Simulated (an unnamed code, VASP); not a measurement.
## Two plane-wave programs on Ca

File INCAR:

```
PREC = Accurate ; ENCUT = 520
EDIFF = 1E-7 ; ISMEAR = 0
SIGMA = 0.15 ; LREAL = False
LASPH = True ; NELM = 80
ALGO = Normal ; ISIF = 2
LWAVE = False ; LCHARG = False
GGA = PE ; NBANDS = 11
```

KPOINTS

```
regular mesh
0
Gamma
  14 14 14
```

The input POSCAR:

```
Ca
1.0
    0.0000000000      2.6824320000      2.7942000000
    2.6824320000      0.0000000000      2.7942000000
    2.6824320000      2.6824320000      0.0000000000
Ca
1
Direct
    0.0000000000      0.0000000000      0.0000000000
```

Input for the unnamed code:

```yaml
crystal:
  lattice:
    - [0.0, 2.682432, 2.7942]
    - [2.682432, 0.0, 2.7942]
    - [2.682432, 2.682432, 0.0]
  atoms:
    - { symbol: Ca, position: [0.0, 0.0, 0.0] }
basis:
  ecutwfc: 420
kpoints:
  mp_grid: { grid: [14, 14, 14] }
hamiltonian:
  xc: pbe
scf:
  occupations: { method: gaussian, width: 0.15 }
output:
  forces: true
  stress: true
  eigenvalues: true
```

Change from the starting cell: strain -0.040 along x and y, +0.000 along z, atoms carried along.

Alike in both runs: task single point; functional PBE; k mesh 14 × 14 × 14; occupations gaussian, width 0.15 eV; no spin polarisation.

|  | VASP | unnamed code |
| --- | --- | --- |
| version | VASP 6.6.1 | unnamed code |
| potentials or method | VASP PAW PBE potentials, release 64 (Ca_sv) | scalar-relativistic, plane waves, PAW |
| plane-wave cutoff (eV) | 520 | 420 |
| valence electrons in the cell | 10 | 10 |

|  | VASP | unnamed code | unnamed code less VASP |
| --- | --- | --- | --- |
| gap on the k mesh at the Fermi level (eV) | none | none | - |
| pressure (GPa) | 0.9 | 0.9 | -0.01 |
| traceless stress, the component that is largest in VASP (GPa) | -0.27 | -0.27 | 0.000 |

A gap of «none» marks a metal or a gap that the smearing closes.

Time and hardware:

|  | unnamed code | VASP |
| --- | --- | --- |
| wall time | 4.7 s | not given |
| run on | 1 thread | 1 core |
| processor | Arm Neoverse V1 | Intel Xeon Platinum 8559C (Emerald Rapids) |
| launch command | `dft run input.yaml --threads 1 --pin off --max-ram 2560MiB --backend cpu --events-out ev --progress --plain --runs-dir out` | `mpirun -np 1 vasp_std > vasp.out` |

Each run was timed once on a host shared with other jobs, which can slow it. A run may also have computed things that aren't shown. The unnamed code was a development build.
